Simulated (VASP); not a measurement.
The system is Ru.

```
Ru
1.0
    -1.50986    1.50986    1.50986
     1.50986   -1.50986    1.50986
     1.50986    1.50986   -1.50986
Ru
1
Direct
  0.00000 0.00000 0.00000
```

This isn't the form of Ru at room conditions, which is hcp.

```yaml
Program: VASP 6.6.1
Task: relaxation of cell and atoms
Functional: PBE
Potentials_or_basis: VASP PAW PBE potentials, release 64 (Ru_pv)
Cutoff: 600 eV
k_mesh: 24 × 24 × 24
Occupations: fermi-dirac, width 0.05 eV
Spin: no spin polarisation
```

At the start: pressure 9.9 GPa; volume 13.77 Å³/atom.

Q: How do energy, volume and symmetry change on relaxing?

A: Over 17 steps the energy falls by 13.6 meV/atom and the volume is 14.22 Å³/atom (+3.3 %); space group Im-3m (No. 229, to 0.1 Å) before and after.

The path:
```tsv
step	energy change (eV)	largest force (eV/Å)	pressure (GPa)	volume (Å³)
1	0.0000	0.0000	9.92	13.77
2	0.0759	0.0000	-20.03	15.54
3	-0.0136	0.0000	-0.28	14.24
4	-0.0136	0.0000	-0.06	14.23
5	-0.0136	0.0000	0.12	14.22
6	-0.0136	0.0000	0.13	14.22
7	-0.0136	0.0000	0.14	14.22
8	-0.0136	0.0000	0.10	14.22
9	-0.0136	0.0000	0.10	14.22
10	-0.0136	0.0000	0.10	14.22
11	-0.0136	0.0000	0.10	14.22
12	-0.0136	0.0000	0.10	14.22
13	-0.0136	0.0000	0.10	14.22
14	-0.0136	0.0000	0.11	14.22
15	-0.0136	0.0000	0.11	14.22
16	-0.0136	0.0000	0.06	14.22
17	-0.0136	0.0000	0.01	14.22
```

Final structure:
```
Ru
1.0
    -1.52633    1.52633    1.52633
     1.52633   -1.52633    1.52633
     1.52633    1.52633   -1.52633
Ru
1
Direct
  0.00000 0.00000 0.00000
```

Time and hardware: the PBE cell relaxation behind this took 6.8 min (wall time) on one MPI rank of virtual AMD Turin. The command was `mpirun -np 1 vasp_std > vasp.out`. The host was shared with other jobs, which can slow a run.
